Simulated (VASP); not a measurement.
# Be2B3 (R-3c) in VASP: single point with PBE

Aim: the single point of Be2B3 with PBE.

Program: VASP 6.6.1. These are calculated values, not measurements. Logs are shortened: lines on timing, memory, paths and dates and some standing lists are left out, and cuts for length are marked.

## Step 1: The cell of the first run

Symmetry: R-3c, No. 167, trigonal system. The conventional cell has a = 4.471 Å, b = 4.471 Å, c = 12.206 Å, α = 90.00°, β = 90.00°, γ = 120.00°. Be (site symmetry 3) has 6 B at 1.74 to 1.85 Å within 2.3 Å. B (site symmetry 2) has 4 Be at 1.74 to 1.85 Å and 12 B at 2.37 to 2.69 Å within 2.7 Å.

## Step 2: Single point, PBE

Contents of INCAR:

```
SYSTEM = Be2B3
ALGO = Normal ; EDIFF = 1E-6
ENCUT = 600 ; GGA = PE
GGA_COMPAT = .False. ; ISIF = 2
ISMEAR = 0 ; LASPH = .True.
LCHARG = .True. ; LELF = .True.
LREAL = .False. ; LVHAR = .True.
LWAVE = .False. ; NBANDS = 24
NELM = 120 ; PREC = Accurate
SIGMA = 0.1
```

Contents of KPOINTS:

```
k-points
0
Gamma
  6 6 6
  0 0 0
```

Contents of POSCAR:

```
Be2B3
1.0
    2.2353773743      1.2905957287      4.0687225091
   -2.2353773743      1.2905957287      4.0687225091
    0.0000000000     -2.5811914576      4.0687225091
Be B
4 6
Direct
    0.8521800000      0.8521800000      0.8521800000
    0.6478200000      0.6478200000      0.6478200000
    0.1478200000      0.1478200000      0.1478200000
    0.3521800000      0.3521800000      0.3521800000
    0.0562500000      0.4437500000      0.7500000000
    0.7500000000      0.0562500000      0.4437500000
    0.4437500000      0.7500000000      0.0562500000
    0.9437500000      0.5562500000      0.2500000000
    0.2500000000      0.9437500000      0.5562500000
    0.5562500000      0.2500000000      0.9437500000
```

Potentials or basis: VASP PAW PBE potentials, release 64 (Be, B).

On the command line:

```console
$ cat potpaw_PBE.64/Be/POTCAR potpaw_PBE.64/B/POTCAR > POTCAR
$ mpirun -np 1 vasp_std > vasp.out
```

OUTCAR:

```text
SYSTEM = Be2B3
   EDIFF = 1E-6
   ENCUT = 600
   GGA = PE
   ISIF = 2
   ISMEAR = 0
   LASPH = .True.
   LREAL = .False.
   NELM = 120
   PREC = Accurate

 ion  position               nearest neighbor table
   1  0.852  0.852  0.852-   9 1.74   8 1.74  10 1.74   7 1.85   6 1.85   5 1.85
   2  0.648  0.648  0.648-  10 1.74   8 1.74   9 1.74   6 1.85   7 1.85   5 1.85
   3  0.148  0.148  0.148-   6 1.74   5 1.74   7 1.74  10 1.85   9 1.85   8 1.85
   4  0.352  0.352  0.352-   7 1.74   5 1.74   6 1.74   9 1.85  10 1.85   8 1.85
   5  0.056  0.444  0.750-   3 1.74   4 1.74   1 1.85   2 1.85
   6  0.750  0.056  0.444-   3 1.74   4 1.74   2 1.85   1 1.85
   7  0.444  0.750  0.056-   4 1.74   3 1.74   1 1.85   2 1.85
   8  0.944  0.556  0.250-   1 1.74   2 1.74   3 1.85   4 1.85
   9  0.250  0.944  0.556-   1 1.74   2 1.74   4 1.85   3 1.85
  10  0.556  0.250  0.944-   2 1.74   1 1.74   3 1.85   4 1.85

  LATTYP: Found a trigonal (rhomboedric) cell.
 ALAT       =     4.8184076412
 COS(alpha) =     0.5695481095

  Lattice vectors:

 A1 = (   2.2353773743,   1.2905957287,   4.0687225091)
 A2 = (  -2.2353773743,   1.2905957287,   4.0687225091)
 A3 = (   0.0000000000,  -2.5811914576,   4.0687225091)

Analysis of symmetry for initial positions (statically):
=====================================================================
 Subroutine PRICEL returns:
 Original cell was already a primitive cell.

 Routine SETGRP: Setting up the symmetry group for a
 trigonal (rhombohedral) supercell.

 Subroutine GETGRP returns: Found 12 space group operations
 (whereof  6 operations were pure point group operations)
 out of a pool of 12 trial point group operations.

The static configuration has the point symmetry S_6 .
 The point group associated with its full space group is D_3d.

Analysis of symmetry for dynamics (positions and initial velocities):
=====================================================================
 Subroutine PRICEL returns:
 Original cell was already a primitive cell.

 Routine SETGRP: Setting up the symmetry group for a
 trigonal (rhombohedral) supercell.

 Subroutine GETGRP returns: Found 12 space group operations
 (whereof  6 operations were pure point group operations)
 out of a pool of 12 trial point group operations.

The dynamic configuration has the point symmetry S_6 .
 The point group associated with its full space group is D_3d.

 Subroutine INISYM returns: Found 12 space group operations
 (whereof  6 operations are pure point group operations),
 and found     1 'primitive' translations

----------------------------------------------------------------------------------------

                                     Primitive cell

  volume of cell :      70.4288

  direct lattice vectors                    reciprocal lattice vectors
     2.235377374  1.290595729  4.068722509     0.223675879  0.129139329  0.081925797
    -2.235377374  1.290595729  4.068722509    -0.223675879  0.129139329  0.081925797
     0.000000000 -2.581191458  4.068722509     0.000000000 -0.258278658  0.081925797

  length of vectors
     4.818407641  4.818407641  4.818407641     0.270960701  0.270960701  0.270960701

  position of ions in fractional coordinates (direct lattice)
     0.852180000  0.852180000  0.852180000
     0.647820000  0.647820000  0.647820000
     0.147820000  0.147820000  0.147820000
     0.352180000  0.352180000  0.352180000
     0.056250000  0.443750000  0.750000000
     0.750000000  0.056250000  0.443750000
     0.443750000  0.750000000  0.056250000
     0.943750000  0.556250000  0.250000000
     0.250000000  0.943750000  0.556250000
     0.556250000  0.250000000  0.943750000

  ion indices of the primitive-cell ions
   primitive index   ion index
                 1           1
                 2           2
                 3           3
                 4           4
                 5           5
                 6           6
                 7           7
                 8           8
                 9           9
                10          10

----------------------------------------------------------------------------------------

 KPOINTS: k-points

Automatic generation of k-mesh.
 Grid dimensions read from file:
 generate k-points for:    6    6    6

 Generating k-lattice:

  Cartesian coordinates                     Fractional coordinates (reciprocal lattice)
     0.037279313  0.021523222  0.013654299     0.166666667  0.000000000  0.000000000
    -0.037279313  0.021523222  0.013654299     0.000000000  0.166666667  0.000000000
     0.000000000 -0.043046443  0.013654299     0.000000000  0.000000000  0.166666667

  Length of vectors
     0.045160117  0.045160117  0.045160117

  Shift w.r.t. Gamma in fractional coordinates (k-lattice)
     0.000000000  0.000000000  0.000000000

 Subroutine IBZKPT returns following result:
 ===========================================

 Found     32 irreducible k-points:

 Following reciprocal coordinates:
            Coordinates               Weight
  0.000000  0.000000  0.000000      1.000000
  0.166667  0.000000 -0.000000      6.000000
  0.333333  0.000000  0.000000      6.000000
  0.500000  0.000000  0.000000      3.000000
  0.166667  0.166667 -0.000000      6.000000
  0.333333  0.166667 -0.000000     12.000000
[... 16 lines left out ...]
  0.500000  0.500000  0.166667      6.000000
 -0.333333  0.500000  0.166667     12.000000
 [... further k-points ...]
   k-points           NKPTS =     32   k-points in BZ     NKDIM =     32   number of bands    NBANDS=     24
   number of dos      NEDOS =    301   number of ions     NIONS =     10
   total plane-waves  NPLWV =  64000
   dimension x,y,z NGX =    40 NGY =   40 NGZ =   40
   dimension x,y,z NGXF=    80 NGYF=   80 NGZF=   80
   ions per type =               4   6
   NGX,Y,Z   is equivalent  to a cutoff of  13.80, 13.80, 13.80 a.u.
   NGXF,Y,Z  is equivalent  to a cutoff of  27.60, 27.60, 27.60 a.u.
 SYSTEM =  Be2B3
   PREC   = accura    normal or accurate (medium, high low for compatibility)
   ISTART =      0    job   : 0-new  1-cont  2-samecut
   ICHARG =      2    charge: 1-file 2-atom 10-const
   ISPIN  =      1    spin polarized calculation?
   LNONCOLLINEAR =      F non collinear calculations
   LSORBIT =      F    spin-orbit coupling
   LASPH  =      T    aspherical Exc in radial PAW
   ENCUT  =  600.0 eV  44.10 Ry    6.64 a.u.   9.62  9.62  9.62*2*pi/ulx,y,z
   NELM   =    120;   NELMIN=  2; NELMDL= -5     # of ELM steps
   EDIFF  = 0.1E-05   stopping-criterion for ELM
   LREAL  =      F    real-space projection
   EDIFFG = 0.1E-04   stopping-criterion for IOM
   NSW    =      0    number of steps for IOM
   IBRION =     -1    ionic relax: 0-MD 1-quasi-New 2-CG
   NFREE  =      0    steps in history (QN), initial steepest desc. (CG)
   ISIF   =      2    stress and relaxation
   ISYM   =      2    0-nonsym 1-usesym 2-fastsym
   POTIM  = 0.5000    time-step for ionic-motion
   TEBEG  =    0.0;   TEEND  =   0.0 temperature during run
   PSTRESS=    0.0 pullay stress
   NELECT =      26.0000    total number of electrons
   NUPDOWN=      -1.0000    fix difference up-down
   EMIN   =  10.00;   EMAX   =-10.00  energy-range for DOS
   EFERMI =   0.00;   METHOD = LEGACY
   ISMEAR =     0;   SIGMA  =   0.10  broadening in eV -4-tet -1-fermi 0-gaus
   EFERMI_NEDOS =   21; number of points for ismear=-14 and -15
   IALGO  =     38    algorithm
   IMIX   =      4    mixing-type and parameters
     AMIX     =   0.40;   BMIX     =  1.00
     AMIX_MAG =   1.60;   BMIX_MAG =  1.00
  volume/ion in A,a.u.               =       7.04        47.53
  Fermi-wavevector in a.u.,A,eV,Ry     =   1.174399  2.219293 18.765345  1.379214
  Thomas-Fermi vector in A             =   2.310797
   LORBIT       =      0    0 simple, 1 ext, 2 COOP (PROOUT), +10 PAW based schemes
   GGA     = PE    functional components
   LHFCALC =     F    Hartree Fock is set to
   AEXX    =    0.0000 exact exchange contribution
   IVDW    =     0    specifies the selected vdW correction
   LEPSILON=     F    determine dielectric tensor
   LRPA    =     F    only Hartree local field effects (RPA)
 non-spin polarized calculation
 Gauss-broadening in eV      SIGMA  =   0.10
  energy-cutoff  :      600.00
  volume of cell :       70.43
 maximum number of plane-waves:      2368
 NGX is ok and might be reduce to    40

 number of electron      26.0000000 magnetization

 Free energy of the ion-electron system (eV)
  ---------------------------------------------------
  ext. energy  EPLUGINS =         0.00000000
  ---------------------------------------------------
  free energy    TOTEN  =       -38.59395078 eV

  energy without entropy =      -38.58167180  energy(sigma->0) =      -38.58781129

 E-fermi :   6.9997     XC(G=0): -11.6113

 val. band max:        6.9743312024   @ k =   0.5000   0.3333   0.3333
 cond. band min:       7.0232046936   @ k =   0.5000   0.1667   0.1667
 fundamental gap:      0.0488734912
 Fermi energy:         6.9997444996

 k-point     1 :       0.0000    0.0000    0.0000
  band No.  band energies     occupation
      1      -7.2468      2.00000
      2      -1.4411      2.00000
      3      -0.1881      2.00000
      4      -0.1881      2.00000
      5      -0.0115      2.00000
      6       1.5458      2.00000
[... 16 lines left out ...]
     23      13.3126      0.00000
     24      13.3126      0.00000

 k-point     2 :       0.1667    0.0000   -0.0000
  band No.  band energies     occupation
      1      -7.0218      2.00000
      2      -2.1845      2.00000
      3      -0.8217      2.00000
      4      -0.4477      2.00000
      5       0.3566      2.00000
      6       1.0583      2.00000
[... 16 lines left out ...]
     23      13.5911      0.00000
     24      13.6859      0.00000

 k-point     3 :       0.3333    0.0000    0.0000
  band No.  band energies     occupation
      1      -6.3506      2.00000
      2      -3.7759      2.00000
      3      -1.0621      2.00000
      4      -0.6679      2.00000
      5       0.0377      2.00000
      6       0.0404      2.00000
[... 16 lines left out ...]
     23      13.2079      0.00000
     24      13.3968      0.00000

 k-point     4 :       0.5000    0.0000    0.0000
  band No.  band energies     occupation
      1      -5.2499      2.00000
      2      -5.2499      2.00000
      3      -0.7510      2.00000
      4      -0.7510      2.00000
      5      -0.5076      2.00000
      6      -0.5076      2.00000
[... 16 lines left out ...]
     23      13.0064      0.00000
     24      13.0064      0.00000

 k-point     5 :       0.1667    0.1667   -0.0000
  band No.  band energies     occupation
      1      -6.9601      2.00000
      2      -2.2591      2.00000
      3      -1.0468      2.00000
      4      -0.7433      2.00000
      5      -0.0483      2.00000
      6       0.8994      2.00000
[... 451 lines left out ...]
 k-point    22 :      -0.1667    0.3333    0.1667
  band No.  band energies     occupation
      1      -5.7590      2.00000
      2      -3.7199      2.00000
      3      -2.6019      2.00000
      4      -2.3742      2.00000
      5      -0.4120      2.00000
      6       0.6897      2.00000
[... 16 lines left out ...]
     23      12.5199      0.00000
     24      13.2039      0.00000

 k-point    23 :       0.5000    0.5000    0.1667
  band No.  band energies     occupation
      1      -5.4767      2.00000
      2      -4.0684      2.00000
      3      -3.2508      2.00000
      4      -1.9472      2.00000
      5      -0.9886      2.00000
      6       0.5860      2.00000
[... 16 lines left out ...]
     23      12.0917      0.00000
     24      12.5725      0.00000

 k-point    24 :      -0.3333    0.5000    0.1667
  band No.  band energies     occupation
      1      -4.8396      2.00000
      2      -4.0882      2.00000
      3      -3.7668      2.00000
      4      -2.9203      2.00000
      5      -0.4881      2.00000
      6       1.2294      2.00000
[... 16 lines left out ...]
     23      12.3794      0.00000
     24      12.5987      0.00000

 [... further k-points ...]

------------------------ aborting loop because EDIFF is reached ----------------------------------------

  FORCE on cell =-STRESS in cart. coord.  units (eV):
  Direction    XX          YY          ZZ          XY          YZ          ZX
  --------------------------------------------------------------------------------------
  -------------------------------------------------------------------------------------
  Total       21.4472251     21.4472251     10.1904714      0.0000000     -0.0000000      0.0000000
  in kB      487.9005367    487.9005367    231.8219006      0.0000000     -0.0000000      0.0000000
  external PRESSURE =     402.5409913 kB  Pullay stress =       0.0000000 kB

 VOLUME and BASIS-vectors are now :
 -----------------------------------------------------------------------------
  energy-cutoff  :      600.00
  volume of cell :       70.43
      direct lattice vectors                 reciprocal lattice vectors
     2.235377374  1.290595729  4.068722509     0.223675879  0.129139329  0.081925797
    -2.235377374  1.290595729  4.068722509    -0.223675879  0.129139329  0.081925797
     0.000000000 -2.581191458  4.068722509     0.000000000 -0.258278658  0.081925797

 POSITION                                       TOTAL-FORCE (eV/Angst)
 -----------------------------------------------------------------------------------
      0.00000     -0.00000     10.40185         0.000000      0.000000     -1.495149
      0.00000     -0.00000      7.90740         0.000000     -0.000000      1.495149
      0.00000     -0.00000      1.80432         0.000000     -0.000000      1.495149
      0.00000     -0.00000      4.29877         0.000000      0.000000     -1.495149
     -0.86621     -1.29060      5.08590         0.013065      0.000000      0.000000
      1.55079     -0.10486      5.08590        -0.006533      0.011315     -0.000000
     -0.68458      1.39546      5.08590        -0.006533     -0.011315     -0.000000
      0.86621      1.29060      7.12026        -0.013065      0.000000      0.000000
     -1.55079      0.10486      7.12026         0.006533     -0.011315     -0.000000
      0.68458     -1.39546      7.12026         0.006533      0.011315     -0.000000
 -----------------------------------------------------------------------------------
    total drift:                               -0.000000     -0.000000      0.000000

  FREE ENERGIE OF THE ION-ELECTRON SYSTEM (eV)
  ---------------------------------------------------
  free  energy   TOTEN  =       -38.5939507789 eV

  energy  without entropy=      -38.5816718010  energy(sigma->0) =      -38.58781129
```

Run time: 80 s. Hardware: 1 thread of Intel Xeon (Emerald Rapids), shared host; peak memory 0.25 GiB.

What came out:

```
Free energy            : -38.5940 eV
Pressure               : 40.3 GPa
Largest force          : 1.495 eV/Å
Band gap on the k mesh : zero (bands 13 and 14 overlap by 3.76 eV)
```

Forces on the atoms (eV/Å):
```
Be   0.000  0.000 -1.495
Be   0.000  0.000  1.495
Be   0.000  0.000  1.495
Be   0.000  0.000 -1.495
B    0.013  0.000  0.000
B   -0.007  0.011  0.000
B   -0.007 -0.011  0.000
B   -0.013  0.000  0.000
B    0.007 -0.011  0.000
B    0.007  0.011  0.000
```

Stress tensor (GPa, compression positive):
```
48.79  0.00  0.00
 0.00 48.79  0.00
 0.00  0.00 23.18
```

Caveat: the stress differs along the axes, from 23 to 49 GPa; forces of over 1 eV/Å act on the atoms, so gaps and moduli don't describe the material at rest.

The gap in the log of VASP goes by the Fermi energy; the results here count the filled bands.